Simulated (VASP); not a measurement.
# GeCl5 (P-6m2) in VASP: notebook

The runs below take GeCl5 through relaxation of cell and atoms, single point, with PBE.

All numbers are computed with VASP 6.6.1; they aren't measurements. Logs are shortened: lines on timing, memory, paths and dates and some standing lists are left out, and cuts for length are marked.

## 1. The cell of the first run

It takes space group P-6m2 (No. 187, hexagonal). Conventional cell: a = 3.687 Å, b = 3.687 Å, c = 18.451 Å, α = 90.00°, β = 90.00°, γ = 120.00°. Within 4.8 Å of Ge (site symmetry -6m2) lie 6 Ge at 3.69 Å and 6 Cl at 3.79 Å. Cl (site symmetry 3m) has 9 Cl at 3.69 Å and 3 Ge at 3.79 Å within 4.8 Å. Cl (site symmetry 3m) has 12 Cl at 3.69 to 3.74 Å within 4.8 Å. Cl (site symmetry -6m2) has 12 Cl at 3.69 to 3.74 Å within 4.8 Å.

The cell was generated, and may not be a known phase.

## 2. Relaxation of cell and atoms, PBE

Contents of INCAR:

```
ALGO = Normal ; EDIFF = 1E-6
EDIFFG = -0.04 ; ENCUT = 600
GGA = PE ; IBRION = 2
ISIF = 3 ; ISMEAR = 0
LASPH = True ; LCHARG = False
LREAL = False ; LWAVE = False
NELM = 60 ; NSW = 90
PREC = Accurate ; SIGMA = 0.1
```

Contents of KPOINTS:

```
k-points
0
Gamma
  6 6 1
```

Contents of POSCAR:

```
GeCl5
1.0
    3.6872367500      0.0000000000      0.0000000000
   -1.8436183800      3.1932407000      0.0000000000
    0.0000000000      0.0000000000     18.4505125400
Ge Cl
1 5
Direct
    0.0000000000      0.0000000000      0.0000000000
    0.6666666700      0.3333333300      0.1697627500
    0.0000000000      0.0000000000      0.3333671700
    0.6666666700      0.3333333300      0.5000000000
    0.0000000000      0.0000000000      0.6666328300
    0.6666666700      0.3333333300      0.8302372500
```

Potentials or basis: VASP PAW PBE potentials, release 64 (Ge_d, Cl).

Started as:

```sh
$ cat potpaw_PBE.64/Ge_d/POTCAR potpaw_PBE.64/Cl/POTCAR > POTCAR
$ mpirun -np 1 vasp_std > vasp.out
```

OUTCAR:

```text
EDIFF = 1E-6
   EDIFFG = -0.04
   ENCUT = 600
   GGA = PE
   IBRION = 2
   ISIF = 3
   ISMEAR = 0
   LASPH = True
   LREAL = False
   NELM = 60
   NSW = 90
   PREC = Accurate

 ion  position               nearest neighbor table
   1  0.000  0.000  0.000-
   2  0.667  0.333  0.170-
   3  0.000  0.000  0.333-
   4  0.667  0.333  0.500-
   5  0.000  0.000  0.667-
   6  0.667  0.333  0.830-

  LATTYP: Found a hexagonal cell.
 ALAT       =     3.6872367500
 C/A-ratio  =     5.0038860510

  Lattice vectors:

 A1 = (   3.6872367500,   0.0000000000,   0.0000000000)
 A2 = (  -1.8436183800,   3.1932407000,   0.0000000000)
 A3 = (   0.0000000000,   0.0000000000,  18.4505125400)

Analysis of symmetry for initial positions (statically):
=====================================================================
 Subroutine PRICEL returns:
 Original cell was already a primitive cell.

 Routine SETGRP: Setting up the symmetry group for a
 hexagonal supercell.

 Subroutine GETGRP returns: Found 12 space group operations
 (whereof 12 operations were pure point group operations)
 out of a pool of 24 trial point group operations.

The static configuration has the point symmetry D_3h.

Analysis of symmetry for dynamics (positions and initial velocities):
=====================================================================
 Subroutine PRICEL returns:
 Original cell was already a primitive cell.

 Routine SETGRP: Setting up the symmetry group for a
 hexagonal supercell.

 Subroutine GETGRP returns: Found 12 space group operations
 (whereof 12 operations were pure point group operations)
 out of a pool of 24 trial point group operations.

The dynamic configuration has the point symmetry D_3h.

 Subroutine INISYM returns: Found 12 space group operations
 (whereof 12 operations are pure point group operations),
 and found     1 'primitive' translations

----------------------------------------------------------------------------------------

                                     Primitive cell

  volume of cell :     217.2407

  direct lattice vectors                    reciprocal lattice vectors
     3.687236750  0.000000000  0.000000000     0.271205802  0.156580743  0.000000000
    -1.843618380  3.193240700  0.000000000     0.000000000  0.313161485  0.000000000
     0.000000000  0.000000000 18.450512540     0.000000000  0.000000000  0.054199036

  length of vectors
     3.687236750  3.687236757 18.450512540     0.313161486  0.313161485  0.054199036

  position of ions in fractional coordinates (direct lattice)
     0.000000000  0.000000000  0.000000000
     0.666666670  0.333333330  0.169762750
     0.000000000  0.000000000  0.333367170
     0.666666670  0.333333330  0.500000000
     0.000000000  0.000000000  0.666632830
     0.666666670  0.333333330  0.830237250

  ion indices of the primitive-cell ions
   primitive index   ion index
                 1           1
                 2           2
                 3           3
                 4           4
                 5           5
                 6           6

----------------------------------------------------------------------------------------

 KPOINTS: k-points

Automatic generation of k-mesh.
 Grid dimensions read from file:
 generate k-points for:    6    6    1

 Generating k-lattice:

  Cartesian coordinates                     Fractional coordinates (reciprocal lattice)
     0.045200967  0.026096790  0.000000000     0.166666667 -0.000000000  0.000000000
     0.000000000  0.052193581  0.000000000     0.000000000  0.166666667  0.000000000
     0.000000000  0.000000000  0.054199036     0.000000000  0.000000000  1.000000000

  Length of vectors
     0.052193581  0.052193581  0.054199036

  Shift w.r.t. Gamma in fractional coordinates (k-lattice)
     0.000000000  0.000000000  0.000000000

 Subroutine IBZKPT returns following result:
 ===========================================

 Found      7 irreducible k-points:

 Following reciprocal coordinates:
            Coordinates               Weight
  0.000000  0.000000  0.000000      1.000000
  0.166667  0.000000  0.000000      6.000000
  0.333333  0.000000  0.000000      6.000000
  0.500000 -0.000000  0.000000      3.000000
  0.166667  0.166667  0.000000      6.000000
  0.333333  0.166667  0.000000     12.000000
  0.333333  0.333333  0.000000      2.000000
   k-points           NKPTS =      7   k-points in BZ     NKDIM =      7   number of bands    NBANDS=     29
   number of dos      NEDOS =    301   number of ions     NIONS =      6
   total plane-waves  NPLWV = 135000
   dimension x,y,z NGX =    30 NGY =   30 NGZ =  150
   dimension x,y,z NGXF=    60 NGYF=   60 NGZF=  300
   ions per type =               1   5
   NGX,Y,Z   is equivalent  to a cutoff of  13.53, 13.53, 13.52 a.u.
   NGXF,Y,Z  is equivalent  to a cutoff of  27.05, 27.05, 27.03 a.u.
 SYSTEM =  unknown system
   PREC   = accura    normal or accurate (medium, high low for compatibility)
   ISTART =      0    job   : 0-new  1-cont  2-samecut
   ICHARG =      2    charge: 1-file 2-atom 10-const
   ISPIN  =      1    spin polarized calculation?
   LNONCOLLINEAR =      F non collinear calculations
   LSORBIT =      F    spin-orbit coupling
   LASPH  =      T    aspherical Exc in radial PAW
   ENCUT  =  600.0 eV  44.10 Ry    6.64 a.u.   7.36  7.36 36.85*2*pi/ulx,y,z
   NELM   =     60;   NELMIN=  2; NELMDL= -5     # of ELM steps
   EDIFF  = 0.1E-05   stopping-criterion for ELM
   LREAL  =      F    real-space projection
   EDIFFG = -.4E-01   stopping-criterion for IOM
   NSW    =     90    number of steps for IOM
   IBRION =      2    ionic relax: 0-MD 1-quasi-New 2-CG
   NFREE  =      1    steps in history (QN), initial steepest desc. (CG)
   ISIF   =      3    stress and relaxation
   ISYM   =      2    0-nonsym 1-usesym 2-fastsym
   POTIM  = 0.5000    time-step for ionic-motion
   TEBEG  =    0.0;   TEEND  =   0.0 temperature during run
   PSTRESS=    0.0 pullay stress
   NELECT =      49.0000    total number of electrons
   NUPDOWN=      -1.0000    fix difference up-down
   EMIN   =  10.00;   EMAX   =-10.00  energy-range for DOS
   EFERMI =   0.00;   METHOD = LEGACY
   ISMEAR =     0;   SIGMA  =   0.10  broadening in eV -4-tet -1-fermi 0-gaus
   EFERMI_NEDOS =   21; number of points for ismear=-14 and -15
   IALGO  =     38    algorithm
   IMIX   =      4    mixing-type and parameters
     AMIX     =   0.40;   BMIX     =  1.00
     AMIX_MAG =   1.60;   BMIX_MAG =  1.00
  volume/ion in A,a.u.               =      36.21       244.34
  Fermi-wavevector in a.u.,A,eV,Ry     =   0.996536  1.883181 13.511738  0.993085
  Thomas-Fermi vector in A             =   2.128631
   LORBIT       =      0    0 simple, 1 ext, 2 COOP (PROOUT), +10 PAW based schemes
   GGA     = PE    functional components
   LHFCALC =     F    Hartree Fock is set to
   AEXX    =    0.0000 exact exchange contribution
   IVDW    =     0    specifies the selected vdW correction
   LEPSILON=     F    determine dielectric tensor
   LRPA    =     F    only Hartree local field effects (RPA)
 conjugate gradient relaxation of ions
 non-spin polarized calculation
 Gauss-broadening in eV      SIGMA  =   0.10
  energy-cutoff  :      600.00
  volume of cell :      217.24
 maximum number of plane-waves:      7279
 NGX is ok and might be reduce to    30

--------------------------------------- Ionic step        1  -------------------------------------------

 number of electron      48.9999995 magnetization

 Free energy of the ion-electron system (eV)
  ---------------------------------------------------
  ext. energy  EPLUGINS =         0.00000000
  ---------------------------------------------------
  free energy    TOTEN  =        -7.39427878 eV

  energy without entropy =       -7.26364338  energy(sigma->0) =       -7.32896108

------------------------ aborting loop because EDIFF is reached ----------------------------------------

  FORCE on cell =-STRESS in cart. coord.  units (eV):
  Direction    XX          YY          ZZ          XY          YZ          ZX
  --------------------------------------------------------------------------------------
  -------------------------------------------------------------------------------------
  Total       -5.8077520     -5.8077520     -8.1215524      0.0000000     -0.0000000      0.0000000
  in kB      -42.8329052    -42.8329053    -59.8974757      0.0000001     -0.0000000      0.0000000
  external PRESSURE =     -48.5210954 kB  Pullay stress =       0.0000000 kB
[... 27 lines left out ...]
--------------------------------------- Ionic step        2  -------------------------------------------

 number of electron      49.0000005 magnetization

 E-fermi :  -0.9599     XC(G=0):  -8.0273

 val. band max:       -0.9698469473   @ k =   0.1667   0.1667   0.0000
 cond. band min:      -0.9556195365   @ k =   0.3333   0.0000   0.0000
 fundamental gap:      0.0142274108
 Fermi energy:        -0.9598760660

 k-point     1 :       0.0000    0.0000    0.0000
  band No.  band energies     occupation
      1     -26.2990      2.00000
      2     -26.2677      2.00000
      3     -26.2677      2.00000
      4     -26.2182      2.00000
      5     -26.2182      2.00000
      6     -14.4612      2.00000
[... 286 lines left out ...]
  FREE ENERGIE OF THE ION-ELECTRON SYSTEM (eV)
  ---------------------------------------------------
  free  energy   TOTEN  =       -10.2528725367 eV

  energy  without entropy=      -10.2254493659  energy(sigma->0) =      -10.23916095

 E-fermi :   3.1508     XC(G=0): -10.0421

 val. band max:        3.1479161984   @ k =   0.0000   0.0000   0.0000
 cond. band min:       3.2016399084   @ k =   0.3333   0.0000   0.0000
 fundamental gap:      0.0537237100
 Fermi energy:         3.1507776882

 k-point     1 :       0.0000    0.0000    0.0000
  band No.  band energies     occupation
      1     -21.7979      2.00000
      2     -21.7697      2.00000
      3     -21.7697      2.00000
      4     -21.7468      2.00000
      5     -21.7468      2.00000
      6     -12.4797      2.00000
[... 213 lines left out ...]
     28       4.3428      0.00000
     29       6.8279      0.00000

 E-fermi :   4.4858     XC(G=0): -10.2574

 val. band max:        4.4801262931   @ k =   0.0000   0.0000   0.0000
 cond. band min:       4.4868506021   @ k =   0.3333   0.1667   0.0000
 fundamental gap:      0.0067243090
 Fermi energy:         4.4857895042

 k-point     1 :       0.0000    0.0000    0.0000
  band No.  band energies     occupation
      1     -20.5578      2.00000
      2     -20.5578      2.00000
      3     -20.5471      2.00000
      4     -20.5236      2.00000
      5     -20.5236      2.00000
      6     -12.6307      2.00000
[... 213 lines left out ...]
     28       8.2027      0.00000
     29       9.1535      0.00000

[... ionic steps 4 to 26 ...]

--------------------------------------- Ionic step       27  -------------------------------------------

 number of electron      49.0000000 magnetization

------------------------ aborting loop because EDIFF is reached ----------------------------------------
[... 75 lines left out ...]
--------------------------------------- Ionic step       29  -------------------------------------------

 number of electron      49.0000004 magnetization

 Free energy of the ion-electron system (eV)
  ---------------------------------------------------
  ext. energy  EPLUGINS =         0.00000000
  ---------------------------------------------------
  free energy    TOTEN  =       -12.98640860 eV

  energy without entropy =      -12.93686169  energy(sigma->0) =      -12.96163515

 E-fermi :   0.2774     XC(G=0):  -8.1602

 val. band max:        0.2572993568   @ k =   0.5000  -0.0000   0.0000
 cond. band min:       0.2808849464   @ k =   0.1667   0.1667   0.0000
 fundamental gap:      0.0235855896
 Fermi energy:         0.2773830098

 k-point     1 :       0.0000    0.0000    0.0000
  band No.  band energies     occupation
      1     -23.9301      2.00000
      2     -23.9301      2.00000
      3     -23.9052      2.00000
      4     -23.9042      2.00000
      5     -23.9042      2.00000
      6     -15.0628      2.00000
[... 246 lines left out ...]
  FREE ENERGIE OF THE ION-ELECTRON SYSTEM (eV)
  ---------------------------------------------------
  free  energy   TOTEN  =       -12.9864086000 eV

  energy  without entropy=      -12.9368616937  energy(sigma->0) =      -12.96163515

 reached required accuracy - stopping structural energy minimisation
```

It took 16 min on 1 thread of Intel Xeon 6975P-C (Granite Rapids), shared host; peak memory 0.4 GiB.

Results:

| Item | Value |
| --- | --- |
| Free energy | -12.9864 eV |
| Relaxed volume | 27.63 Å³/atom |
| Relaxed cell | a = 3.733 Å, b = 3.733 Å, c = 13.741 Å, α = 90.00°, β = 90.00°, γ = 120.00° |
| Space group after relaxing (to 0.1 Å) | P-6m2 (No. 187) |
| Energy gained by relaxing | 932.0 meV/atom |
| Ionic steps | 29 |
| Pressure after relaxing | 0.0 GPa |
| Largest force after relaxing | 0.033 eV/Å |
| Band gap on the k mesh | zero (an odd number of electrons rules out a gap without spin polarisation) |

Forces in eV/Å, atoms in the order of the input:
```
Ge   0.000  0.000  0.000
Cl   0.000  0.000  0.009
Cl   0.000  0.000  0.033
Cl   0.000  0.000  0.000
Cl   0.000  0.000 -0.033
Cl   0.000  0.000 -0.009
```

The path:
```tsv
step	energy change (eV)	largest force (eV/Å)	pressure (GPa)	volume (Å³)
1	0.0000	0.8294	-4.85	217.24
2	-1.1663	1.0482	-5.38	184.53
3	-2.8586	1.3096	9.45	106.14
4	-2.9070	1.4211	-2.43	134.95
5	-3.1138	1.4612	0.79	122.67
6	-3.1246	1.4533	1.96	119.48
7	-3.7821	1.0912	9.73	109.06
8	-3.7837	0.8579	11.42	107.55
9	-4.2791	0.1672	10.75	111.76
10	-4.5854	1.0931	11.03	118.06
11	-5.2345	0.3246	3.99	132.48
12	-5.3872	0.4629	0.82	143.10
13	-5.3955	0.4935	0.06	146.37
14	-5.3954	0.4987	-0.12	146.97
15	-5.4198	0.4622	-0.14	148.05
16	-5.4723	0.3460	-0.12	151.32
17	-5.4836	0.2490	0.01	157.95
18	-5.4940	0.2016	-0.09	155.23
19	-5.5194	0.1592	-0.06	155.81
20	-5.5664	0.0609	0.09	157.40
21	-5.5295	0.3718	0.86	159.96
22	-5.5729	0.1149	0.33	158.27
23	-5.5810	0.2131	-0.26	162.34
24	-5.5810	0.2109	-0.24	162.29
25	-5.5884	0.0907	-0.10	163.11
26	-5.5901	0.0491	0.02	163.62
27	-5.5902	0.0523	0.05	163.73
28	-5.5908	0.0478	0.04	164.25
29	-5.5921	0.0327	-0.01	165.80
```

Final structure:
```xyz
6
Lattice="3.7326 0.0000 0.0000 -1.8663 3.2325 0.0000 0.0000 0.0000 13.7415" Properties=species:S:1:pos:R:3 pbc="T T T"
Ge   -1.8663    3.2325    0.0000
Cl    1.8663    1.0775    1.6513
Cl    3.7326    0.0000    5.0310
Cl    1.8663    1.0775    6.8707
Cl    3.7326    0.0000    8.7105
Cl    1.8663    1.0775   12.0902
```

Caveat: the volume moved by over 15 % at a fixed basis, so the end points are rough; this functional lacks dispersion, which binds layers or chains, so the pressure and a relaxed spacing across them are unreliable; an odd number of electrons without spin polarisation forces a metal; a magnetic or distorted state may lie lower.

## 3. Single point, PBE

This run uses another cell than the first one, of 28.34 Å³/atom.

Contents of INCAR:

```
PREC = Accurate
ENCUT = 520
EDIFF = 1E-7
ISMEAR = 0
SIGMA = 0.1
LREAL = False
LASPH = True
NELM = 80
ALGO = Normal
ISIF = 2
LWAVE = False
LCHARG = False
GGA = PE
NBANDS = 34
```

Contents of KPOINTS:

```
Automatic mesh
0
Gamma
  12 12 4
```

Contents of POSCAR:

```
GeCl5
1.0
    3.7308857508      0.0000000000      0.0000000000
   -1.8654428754      3.2310418388      0.0000000000
    0.0000000000      0.0000000000     14.1060359954
Ge Cl
1 5
Direct
    0.0000000000      0.0000000000      0.0000000000
    0.6666666667      0.3333333333      0.1173844242
    0.0000000000      0.0000000000      0.3700272421
    0.6666666667      0.3333333333      0.5000000000
    0.0000000000      0.0000000000      0.6299727579
    0.6666666667      0.3333333333      0.8826155758
```

Potentials or basis: VASP PAW PBE potentials, release 64 (Ge_d, Cl).

Started as:

```sh
$ cat potpaw_PBE.64/Ge_d/POTCAR potpaw_PBE.64/Cl/POTCAR > POTCAR
$ mpirun -np 1 vasp_std > vasp.out
```

Run time: 4 min. Hardware: 1 thread of Intel Xeon 6975P-C (Granite Rapids), shared host; peak memory 0.43 GiB.

The run converged. Its results:

| Item | Value |
| --- | --- |
| Free energy | -12.9828 eV |
| Pressure | -0.1 GPa |
| Band gap on the k mesh | zero (an odd number of electrons rules out a gap without spin polarisation) |

Levels at points of the mesh, in eV from the Fermi level:
| k point | band 22 | band 23 | band 24 | band 25 | band 26 | band 27 |
| --- | --- | --- | --- | --- | --- | --- |
| (0.00, 0.00, 0.00) | -0.75 | -0.72 | -0.24 | -0.24 | -0.18 | 3.28 |
| (0.50, 0.00, 0.00) | -1.13 | -0.90 | -0.14 | -0.02 | 0.06 | 2.62 |
| (0.00, 0.00, 0.50) | -0.75 | -0.75 | -0.24 | -0.24 | -0.11 | 3.27 |
| (0.50, 0.00, 0.50) | -1.14 | -0.93 | -0.13 | 0.00 | 0.06 | 2.62 |

Caveat: this functional lacks dispersion, which binds layers or chains, so the pressure and a relaxed spacing across them are unreliable; an odd number of electrons without spin polarisation forces a metal; a magnetic or distorted state may lie lower.

[end of part 1 of 2]

The gap in the log of VASP goes by the Fermi energy; the results here count the filled bands.